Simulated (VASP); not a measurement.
# Mn (P6/mmm) in VASP: a series of runs

Mn is run at these levels: RPBE; tasks: single point.

Program: VASP 6.6.1. These are calculated values, not measurements. Logs are shortened: lines on timing, memory, paths and dates and some standing lists are left out, and cuts for length are marked.

## (1) The cell of the first run

The structure is hexagonal, space group P6/mmm (No. 191). The conventional cell has a = 3.770 Å, b = 3.770 Å, c = 2.363 Å, α = 90.00°, β = 90.00°, γ = 120.00°. Mn (site symmetry 6/mmm) has 14 Mn at 2.36 to 2.48 Å within 3.1 Å. Within 2.9 Å of Mn (site symmetry -6m2) lie 11 Mn at 2.18 to 2.48 Å.

## (2) Single point, RPBE (volume scaled by 0.88)

Contents of INCAR:

```
SYSTEM = Mn
PREC = Accurate ; ENCUT = 520
EDIFF = 1E-6 ; ISMEAR = -1
SIGMA = 0.1 ; LREAL = .False.
LASPH = .True. ; NELM = 100
ALGO = Normal ; ISIF = 2
LWAVE = .False. ; LCHARG = .False.
GGA = RP ; NBANDS = 26
```

Contents of KPOINTS:

```
regular mesh
0
Gamma
  10 10 14
  0 0 0
```

Contents of POSCAR:

```
Mn
1.0
    3.7698151966      0.0000000000      0.0000000000
   -1.8849075983      3.2647557279      0.0000000000
    0.0000000000      0.0000000000      2.3630094223
Mn
3
Direct
    1.0000000000      1.0000000000      0.0000000000
    0.3333333333      0.6666666667      0.5000000000
    0.6666666667      0.3333333333      0.5000000000
```

Potentials or basis: VASP PAW PBE potentials, release 64 (Mn_pv).

Launch:

```
cat potpaw_PBE.64/Mn_pv/POTCAR > POTCAR
mpirun -np 1 vasp_std > vasp.out
```

OUTCAR:

```text
SYSTEM = Mn
   PREC = Accurate
   ENCUT = 520
   EDIFF = 1E-6
   ISMEAR = -1
   LREAL = .False.
   LASPH = .True.
   NELM = 100
   ISIF = 2
   GGA = RP

 ion  position               nearest neighbor table
   1  0.000  0.000  0.000-   2 2.48   3 2.48   2 2.48   3 2.48   3 2.48   3 2.48   2 2.48   2 2.48
                             3 2.48   3 2.48   2 2.48   2 2.48
   2  0.333  0.667  0.500-   3 2.18   3 2.18   3 2.18   1 2.48   1 2.48   1 2.48   1 2.48   1 2.48
                             1 2.48
   3  0.667  0.333  0.500-   2 2.18   2 2.18   2 2.18   1 2.48   1 2.48   1 2.48   1 2.48   1 2.48
                             1 2.48

  LATTYP: Found a hexagonal cell.
 ALAT       =     3.7698151966
 C/A-ratio  =     0.6268236768

  Lattice vectors:

 A1 = (   3.7698151966,   0.0000000000,   0.0000000000)
 A2 = (  -1.8849075983,   3.2647557279,   0.0000000000)
 A3 = (   0.0000000000,   0.0000000000,   2.3630094223)

Analysis of symmetry for initial positions (statically):
=====================================================================
 Subroutine PRICEL returns:
 Original cell was already a primitive cell.

 Routine SETGRP: Setting up the symmetry group for a
 hexagonal supercell.

 Subroutine GETGRP returns: Found 24 space group operations
 (whereof 24 operations were pure point group operations)
 out of a pool of 24 trial point group operations.

The static configuration has the point symmetry D_6h.

Analysis of symmetry for dynamics (positions and initial velocities):
=====================================================================
 Subroutine PRICEL returns:
 Original cell was already a primitive cell.

 Routine SETGRP: Setting up the symmetry group for a
 hexagonal supercell.

 Subroutine GETGRP returns: Found 24 space group operations
 (whereof 24 operations were pure point group operations)
 out of a pool of 24 trial point group operations.

The dynamic configuration has the point symmetry D_6h.

 Subroutine INISYM returns: Found 24 space group operations
 (whereof 24 operations are pure point group operations),
 and found     1 'primitive' translations

----------------------------------------------------------------------------------------

                                     Primitive cell

  volume of cell :      29.0828

  direct lattice vectors                    reciprocal lattice vectors
     3.769815197  0.000000000  0.000000000     0.265264993  0.153150815  0.000000000
    -1.884907598  3.264755728  0.000000000     0.000000000  0.306301630  0.000000000
     0.000000000  0.000000000  2.363009422     0.000000000  0.000000000  0.423189172

  length of vectors
     3.769815197  3.769815197  2.363009422     0.306301630  0.306301630  0.423189172

  position of ions in fractional coordinates (direct lattice)
     0.000000000  0.000000000  0.000000000
     0.333333333  0.666666667  0.500000000
     0.666666667  0.333333333  0.500000000

  ion indices of the primitive-cell ions
   primitive index   ion index
                 1           1
                 2           2
                 3           3

----------------------------------------------------------------------------------------

 KPOINTS: regular mesh

Automatic generation of k-mesh.
 Grid dimensions read from file:
 generate k-points for:   10   10   14

 Generating k-lattice:

  Cartesian coordinates                     Fractional coordinates (reciprocal lattice)
     0.026526499  0.015315081  0.000000000     0.100000000  0.000000000  0.000000000
     0.000000000  0.030630163  0.000000000     0.000000000  0.100000000  0.000000000
     0.000000000  0.000000000  0.030227798     0.000000000  0.000000000  0.071428571

  Length of vectors
     0.030630163  0.030630163  0.030227798

  Shift w.r.t. Gamma in fractional coordinates (k-lattice)
     0.000000000  0.000000000  0.000000000

 Subroutine IBZKPT returns following result:
 ===========================================

 Found    112 irreducible k-points:

 Following reciprocal coordinates:
            Coordinates               Weight
  0.000000  0.000000  0.000000      1.000000
  0.100000 -0.000000  0.000000      6.000000
  0.200000 -0.000000  0.000000      6.000000
  0.300000 -0.000000  0.000000      6.000000
  0.400000 -0.000000  0.000000      6.000000
  0.500000  0.000000  0.000000      3.000000
[... 16 lines left out ...]
  0.300000  0.100000  0.071429     24.000000
  0.400000  0.100000  0.071429     24.000000
 [... further k-points ...]
   k-points           NKPTS =    112   k-points in BZ     NKDIM =    112   number of bands    NBANDS=     26
   number of dos      NEDOS =    301   number of ions     NIONS =      3
   total plane-waves  NPLWV =  14112
   dimension x,y,z NGX =    28 NGY =   28 NGZ =   18
   dimension x,y,z NGXF=    56 NGYF=   56 NGZF=   36
   ions per type =               3
   NGX,Y,Z   is equivalent  to a cutoff of  12.35, 12.35, 12.66 a.u.
   NGXF,Y,Z  is equivalent  to a cutoff of  24.70, 24.70, 25.33 a.u.
 SYSTEM =  Mn
   PREC   = accura    normal or accurate (medium, high low for compatibility)
   ISTART =      0    job   : 0-new  1-cont  2-samecut
   ICHARG =      2    charge: 1-file 2-atom 10-const
   ISPIN  =      1    spin polarized calculation?
   LNONCOLLINEAR =      F non collinear calculations
   LSORBIT =      F    spin-orbit coupling
   LASPH  =      T    aspherical Exc in radial PAW
   ENCUT  =  520.0 eV  38.22 Ry    6.18 a.u.   7.01  7.01  4.39*2*pi/ulx,y,z
   NELM   =    100;   NELMIN=  2; NELMDL= -5     # of ELM steps
   EDIFF  = 0.1E-05   stopping-criterion for ELM
   LREAL  =      F    real-space projection
   EDIFFG = 0.1E-04   stopping-criterion for IOM
   NSW    =      0    number of steps for IOM
   IBRION =     -1    ionic relax: 0-MD 1-quasi-New 2-CG
   NFREE  =      0    steps in history (QN), initial steepest desc. (CG)
   ISIF   =      2    stress and relaxation
   ISYM   =      2    0-nonsym 1-usesym 2-fastsym
   POTIM  = 0.5000    time-step for ionic-motion
   TEBEG  =    0.0;   TEEND  =   0.0 temperature during run
   PSTRESS=    0.0 pullay stress
   NELECT =      39.0000    total number of electrons
   NUPDOWN=      -1.0000    fix difference up-down
   EMIN   =  10.00;   EMAX   =-10.00  energy-range for DOS
   EFERMI =   0.00;   METHOD = LEGACY
   ISMEAR =    -1;   SIGMA  =   0.10  broadening in eV -4-tet -1-fermi 0-gaus
   EFERMI_NEDOS =   21; number of points for ismear=-14 and -15
   IALGO  =     38    algorithm
   IMIX   =      4    mixing-type and parameters
     AMIX     =   0.40;   BMIX     =  1.00
     AMIX_MAG =   1.60;   BMIX_MAG =  1.00
  volume/ion in A,a.u.               =       9.69        65.42
  Fermi-wavevector in a.u.,A,eV,Ry     =   1.805307  3.411535 44.343181  3.259132
  Thomas-Fermi vector in A             =   2.865031
   LORBIT       =      0    0 simple, 1 ext, 2 COOP (PROOUT), +10 PAW based schemes
   GGA     = RP    functional components
   LHFCALC =     F    Hartree Fock is set to
   AEXX    =    0.0000 exact exchange contribution
   IVDW    =     0    specifies the selected vdW correction
   LEPSILON=     F    determine dielectric tensor
   LRPA    =     F    only Hartree local field effects (RPA)
 non-spin polarized calculation
  energy-cutoff  :      520.00
  volume of cell :       29.08
 maximum number of plane-waves:       796
 NGX is ok and might be reduce to    28
   NGX = 13   NGY = 13   NGZ =  9

 number of electron      38.9999986 magnetization

 Free energy of the ion-electron system (eV)
  ---------------------------------------------------
  ext. energy  EPLUGINS =         0.00000000
  ---------------------------------------------------
  free energy    TOTEN  =       -24.62176900 eV

  energy without entropy =      -24.52483251  energy(sigma->0) =      -24.57330075

 E-fermi :  12.0935     XC(G=0): -14.5192

 val. band max:       12.0916389660   @ k =   0.0000   0.0000   0.0000
 cond. band min:      12.1275315271   @ k =   0.5000   0.0000   0.2857
 fundamental gap:      0.0358925611
 Fermi energy:        12.0935343367

 k-point     1 :       0.0000    0.0000    0.0000
  band No.  band energies     occupation
      1     -36.3964      2.00000
      2     -36.3964      2.00000
      3     -35.9674      2.00000
      4     -35.9674      2.00000
      5     -35.7671      2.00000
      6     -35.5125      2.00000
[... 18 lines left out ...]
     25      14.3472      0.00000
     26      21.7734      0.00000

 k-point     2 :       0.1000   -0.0000    0.0000
  band No.  band energies     occupation
      1     -36.4254      2.00000
      2     -36.4027      2.00000
      3     -35.9317      2.00000
      4     -35.9246      2.00000
      5     -35.7595      2.00000
      6     -35.5167      2.00000
[... 18 lines left out ...]
     25      14.3255      0.00000
     26      19.8038      0.00000

 k-point     3 :       0.2000   -0.0000    0.0000
  band No.  band energies     occupation
      1     -36.4871      2.00000
      2     -36.3983      2.00000
      3     -35.8499      2.00000
      4     -35.8261      2.00000
      5     -35.7379      2.00000
      6     -35.5289      2.00000
[... 18 lines left out ...]
     25      14.2589      0.00000
     26      17.8636      0.00000

 k-point     4 :       0.3000   -0.0000    0.0000
  band No.  band energies     occupation
      1     -36.5479      2.00000
      2     -36.3540      2.00000
      3     -35.7570      2.00000
      4     -35.7211      2.00000
      5     -35.7052      2.00000
      6     -35.6657      2.00000
[... 18 lines left out ...]
     25      14.1439      0.00000
     26      16.1838      0.00000
[... 496 lines left out ...]
      1     -36.5069      2.00000
      2     -36.3842      2.00000
      3     -35.7908      2.00000
      4     -35.7743      2.00000
      5     -35.7207      2.00000
      6     -35.6261      2.00000
[... 18 lines left out ...]
     25      14.1624      0.00000
     26      16.9935      0.00000

 k-point    23 :       0.3000    0.1000    0.0714
  band No.  band energies     occupation
      1     -36.5506      2.00000
      2     -36.3213      2.00000
      3     -35.7915      2.00000
      4     -35.7282      2.00000
      5     -35.6936      2.00000
      6     -35.6516      2.00000
[... 18 lines left out ...]
     25      14.0754      0.00000
     26      15.5105      0.00000

 k-point    24 :       0.4000    0.1000    0.0714
  band No.  band energies     occupation
      1     -36.5753      2.00000
      2     -36.2331      2.00000
      3     -35.9307      2.00000
      4     -35.6911      2.00000
      5     -35.6453      2.00000
      6     -35.6177      2.00000
[... 18 lines left out ...]
     25      14.2240      0.00000
     26      14.4873      0.00000

 [... further k-points ...]
[... 5 lines left out ...]
  --------------------------------------------------------------------------------------
  -------------------------------------------------------------------------------------
  Total        8.1367573      8.1367573      7.5903100      0.0000000      0.0000000     -0.0000000
  in kB      448.2556120    448.2556120    418.1517220      0.0000000      0.0000000     -0.0000000
  external PRESSURE =     438.2209820 kB  Pullay stress =       0.0000000 kB

 VOLUME and BASIS-vectors are now :
 -----------------------------------------------------------------------------
  energy-cutoff  :      520.00
  volume of cell :       29.08
      direct lattice vectors                 reciprocal lattice vectors
     3.769815197  0.000000000  0.000000000     0.265264993  0.153150815  0.000000000
    -1.884907598  3.264755728  0.000000000     0.000000000  0.306301630  0.000000000
     0.000000000  0.000000000  2.363009422     0.000000000  0.000000000  0.423189172

 POSITION                                       TOTAL-FORCE (eV/Angst)
 -----------------------------------------------------------------------------------
      0.00000      0.00000      0.00000         0.000000      0.000000      0.000000
     -0.00000      2.17650      1.18150         0.000000      0.000000      0.000000
      1.88491      1.08825      1.18150        -0.000000      0.000000      0.000000
 -----------------------------------------------------------------------------------
    total drift:                                0.000000      0.000000     -0.000000

  FREE ENERGIE OF THE ION-ELECTRON SYSTEM (eV)
  ---------------------------------------------------
  free  energy   TOTEN  =       -24.6217689955 eV

  energy  without entropy=      -24.5248325117  energy(sigma->0) =      -24.57330075
```

It took 47 s on 1 thread of Intel Xeon 6975P-C, shared host; peak memory 0.18 GiB.

Results:

```
Free energy : -24.6218 eV
Pressure    : 43.8 GPa
```

Stress tensor (GPa, compression positive):
```
44.83  0.00  0.00
 0.00 44.83  0.00
 0.00  0.00 41.82
```

Levels at points of the mesh, in eV from the Fermi level:
```tsv
k point	band 17	band 18	band 19	band 20	band 21	band 22
(0.00, 0.00, 0.00)	-1.30	-0.65	-0.65	-0.12	-0.12	0.00
(0.50, 0.00, 0.00)	-1.30	-1.11	0.07	0.16	1.39	1.46
(0.00, 0.00, 0.50)	-0.79	-0.75	-0.75	1.60	1.60	2.04
(0.50, 0.00, 0.50)	-0.79	-0.75	0.11	0.48	1.29	1.77
```

Caveat: the PAW data sets were made with another functional, which shifts forces and pressure a little; the run has no spin polarisation.

## (3) Single point, RPBE (volume scaled by 0.92)

Contents of INCAR:

```
ALGO = Normal
EDIFF = 1E-7
ENCUT = 520
GGA = RP
ISIF = 2
ISMEAR = -1
LASPH = True
LCHARG = True
LELF = True
LREAL = False
LVHAR = True
LWAVE = False
NBANDS = 26
NELM = 60
PREC = Accurate
SIGMA = 0.1
```

Contents of KPOINTS:

```
k-points
0
Gamma
  10 10 14
```

Contents of POSCAR:

```
Mn
1.0
    3.8260893916      0.0000000000      0.0000000000
   -1.9130446958      3.3134906103      0.0000000000
    0.0000000000      0.0000000000      2.3982834201
Mn
3
Direct
    1.0000000000      1.0000000000      0.0000000000
    0.3333333333      0.6666666667      0.5000000000
    0.6666666667      0.3333333333      0.5000000000
```

Potentials or basis: VASP PAW PBE potentials, release 64 (Mn_pv).

Launch:

```
cat potpaw_PBE.64/Mn_pv/POTCAR > POTCAR
mpirun -np 1 vasp_std > vasp.out
```

OUTCAR:

```text
EDIFF = 1E-7
   ENCUT = 520
   GGA = RP
   ISIF = 2
   ISMEAR = -1
   LASPH = True
   LREAL = False
   NELM = 60
   PREC = Accurate

 ion  position               nearest neighbor table
   1  0.000  0.000  0.000-   2 2.51   3 2.51   2 2.51   3 2.51   3 2.51   3 2.51   2 2.51   2 2.51
                             3 2.51   3 2.51   2 2.51   2 2.51
   2  0.333  0.667  0.500-   3 2.21   3 2.21   3 2.21   1 2.51   1 2.51   1 2.51   1 2.51   1 2.51
                             1 2.51
   3  0.667  0.333  0.500-   2 2.21   2 2.21   2 2.21   1 2.51   1 2.51   1 2.51   1 2.51   1 2.51
                             1 2.51

  LATTYP: Found a hexagonal cell.
[... 887 lines left out ...]
 [... further k-points ...]
[... 5 lines left out ...]
  --------------------------------------------------------------------------------------
  -------------------------------------------------------------------------------------
  Total        5.0379536      5.0379536      4.6855115      0.0000000      0.0000000      0.0000000
  in kB      265.4748514    265.4748514    246.9029224      0.0000000      0.0000000      0.0000000
  external PRESSURE =     259.2842084 kB  Pullay stress =       0.0000000 kB

 VOLUME and BASIS-vectors are now :
 -----------------------------------------------------------------------------
  energy-cutoff  :      520.00
  volume of cell :       30.40
      direct lattice vectors                 reciprocal lattice vectors
     3.826089392  0.000000000  0.000000000     0.261363470  0.150898270  0.000000000
    -1.913044696  3.313490610  0.000000000     0.000000000  0.301796540  0.000000000
     0.000000000  0.000000000  2.398283420     0.000000000  0.000000000  0.416964897

 POSITION                                       TOTAL-FORCE (eV/Angst)
 -----------------------------------------------------------------------------------
      0.00000      0.00000      0.00000        -0.000000      0.000000      0.000000
     -0.00000      2.20899      1.19914         0.000000     -0.000000      0.000000
      1.91304      1.10450      1.19914        -0.000000      0.000000      0.000000
 -----------------------------------------------------------------------------------
    total drift:                               -0.000000      0.000000     -0.000000

  FREE ENERGIE OF THE ION-ELECTRON SYSTEM (eV)
  ---------------------------------------------------
  free  energy   TOTEN  =       -24.9076101630 eV

  energy  without entropy=      -24.8039956473  energy(sigma->0) =      -24.85580291
```

OSZICAR:

```text
N       E                     dE             d eps       ncg     rms          rms(c)
DAV:   1     0.432916965776E+03    0.43292E+03   -0.22480E+04  6080   0.210E+03
DAV:   2    -0.499665771850E+01   -0.43791E+03   -0.42744E+03  5858   0.558E+02
DAV:   3    -0.287047041745E+02   -0.23708E+02   -0.22904E+02  6158   0.147E+02
DAV:   4    -0.292143186004E+02   -0.50961E+00   -0.50696E+00  6316   0.220E+01
DAV:   5    -0.292231583217E+02   -0.88397E-02   -0.88389E-02  6206   0.305E+00    0.234E+01
DAV:   6    -0.254993511977E+02    0.37238E+01   -0.31302E+01  6024   0.579E+01    0.104E+01
DAV:   7    -0.320647050138E+02   -0.65654E+01   -0.53235E+01  7246   0.708E+01    0.360E+01
DAV:   8    -0.249294698317E+02    0.71352E+01   -0.41165E+01  6832   0.334E+01    0.216E+00
DAV:   9    -0.249265505317E+02    0.29193E-02   -0.37660E-01  5972   0.522E+00    0.128E+00
DAV:  10    -0.249097150543E+02    0.16835E-01   -0.95569E-02  6226   0.276E+00    0.637E-01
DAV:  11    -0.249076901656E+02    0.20249E-02   -0.99556E-03  5984   0.113E+00    0.169E-01
DAV:  12    -0.249076436062E+02    0.46559E-04   -0.25763E-04  6642   0.180E-01    0.100E-01
DAV:  13    -0.249076172674E+02    0.26339E-04   -0.31690E-05  6082   0.586E-02    0.263E-02
DAV:  14    -0.249076120774E+02    0.51900E-05   -0.78025E-06  6204   0.277E-02    0.134E-02
DAV:  15    -0.249076104463E+02    0.16312E-05   -0.19624E-06  6126   0.137E-02    0.394E-03
DAV:  16    -0.249076100399E+02    0.40633E-06   -0.10221E-07  3080   0.317E-03    0.612E-04
DAV:  17    -0.249076101409E+02   -0.10100E-06   -0.36144E-08  2956   0.168E-03    0.677E-05
DAV:  18    -0.249076101630E+02   -0.22088E-07   -0.45393E-09  2958   0.795E-04
   1 F= -.24907610E+02 E0= -.24855803E+02  d E =-.103615E+00
```

It took 74 s on 1 thread of Intel Xeon 6975P-C, shared host; peak memory 0.19 GiB.

Results:

| Quantity | Value |
| --- | --- |
| Free energy | -24.9076 eV |
| Pressure | 25.9 GPa |

Levels at points of the mesh, in eV from the Fermi level:
```tsv
k point	band 15	band 16	band 17	band 18	band 19	band 20	band 21	band 22	band 23	band 24
(0.00, 0.00, 0.00)	-2.36	-1.84	-1.22	-0.60	-0.60	-0.10	-0.10	0.01	0.01	2.11
(0.50, 0.00, 0.00)	-2.53	-1.67	-1.23	-1.03	0.07	0.16	1.30	1.34	1.52	1.55
(0.00, 0.00, 0.50)	-3.02	-0.75	-0.75	-0.70	-0.70	1.50	1.50	1.92	1.92	2.59
(0.50, 0.00, 0.50)	-2.28	-1.48	-0.76	-0.70	0.05	0.45	1.23	1.66	1.89	2.41
```

Caveat: the PAW data sets were made with another functional, which shifts forces and pressure a little; the run has no spin polarisation. Spin polarisation is off, so any magnetic state and its effect on volume and gap are missing.

[end of part 1 of 2]
